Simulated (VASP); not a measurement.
The system is SiSnF2, a slab with vacuum.

```
Si Sn F
1.0
     4.41596    0.00000    0.00000
    -2.20798    3.82433    0.00000
     0.00000    0.00000   32.00507
Si Sn F
1 1 2
Direct
  0.33333 0.66667 0.32299
  0.66667 0.33333 0.30219
  0.33333 0.66667 0.37358
  0.66667 0.33333 0.24213
```

Base run:

| Property | Result |
| --- | --- |
| Program | VASP 6.6.1 |
| Functional | PBE |
| Potentials or basis | VASP PAW PBE potentials, release 64 (Si, Sn_d, F) |
| Cutoff | 520 eV |
| k mesh | 6 × 6 × 1 |
| Occupations | gaussian, width 0.01 eV |
| Spin | no spin polarisation |

Its results: band gap on the k mesh 0.41 eV; largest force 0.785 eV/Å.

The run is repeated on the same cell with these changes: functional from PBE to r2SCAN; cutoff from 520 eV to 580 eV; further incar settings from ALGO = Normal; EDIFF = 1e-06; NBANDS = 24; NELMDL = -8 to ALGO = Normal; EDIFF = 1e-06; NBANDS = 24. What comes out?

Band gap on the k mesh 0.61 eV; largest force 0.246 eV/Å.

Caveats: spin-orbit coupling is left out, which moves the levels of the heavy elements; the PAW data sets were made with another functional, which shifts forces and pressure a little (at least some runs).

Wall times with 4 atoms in the input: PBE single point, 4.2 min; r2SCAN single point, 13 min. They ran on one MPI rank of AMD EPYC 7R13. Launch command: `mpirun -np 1 vasp_std > vasp.out`. Each time covers all that its run computed. The hosts were shared with other jobs, which can slow a run.
